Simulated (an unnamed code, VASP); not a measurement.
## Two plane-wave programs on MoS2

```
Mo S
1.0
     3.17241    0.00000    0.00000
    -1.58620    2.74739    0.00000
     0.00000    0.00000   43.38004
Mo S
2 4
Cartesian
  0.0000 1.8316 10.8834
  1.5862 0.9158 17.1166
  1.5862 0.9158 12.4395
  1.5862 0.9158 9.3280
  0.0000 1.8316 18.6720
  0.0000 1.8316 15.5605
```

Alike in both runs: task single point; functional PBE; k mesh 12 × 12 × 1; no spin polarisation.

```csv
,VASP,unnamed code
version,VASP 6.6.1,unnamed code
potentials or method,"VASP PAW PBE potentials, release 64 (Mo_sv, S)","plane waves, PAW"
plane-wave cutoff (eV),520,420
occupations,"gaussian, width 0.01 eV",fixed
valence electrons in the cell,52,52
```

```tsv
	VASP	unnamed code	unnamed code less VASP
gap on the k mesh at the Fermi level (eV)	1.25	1.24	-0.016
```

How long it took:

- unnamed code: 61 s of wall time on 4 threads of an Intel Xeon Platinum 8488C (Sapphire Rapids), started by `dft run input.yaml --threads 4 --pin off --max-ram 5529MiB --backend cpu --events-out ev --progress --plain --runs-dir out`.

Each run was timed once on a shared host, so it is rough. A run may also have computed things that aren't shown. The unnamed code was a development build.
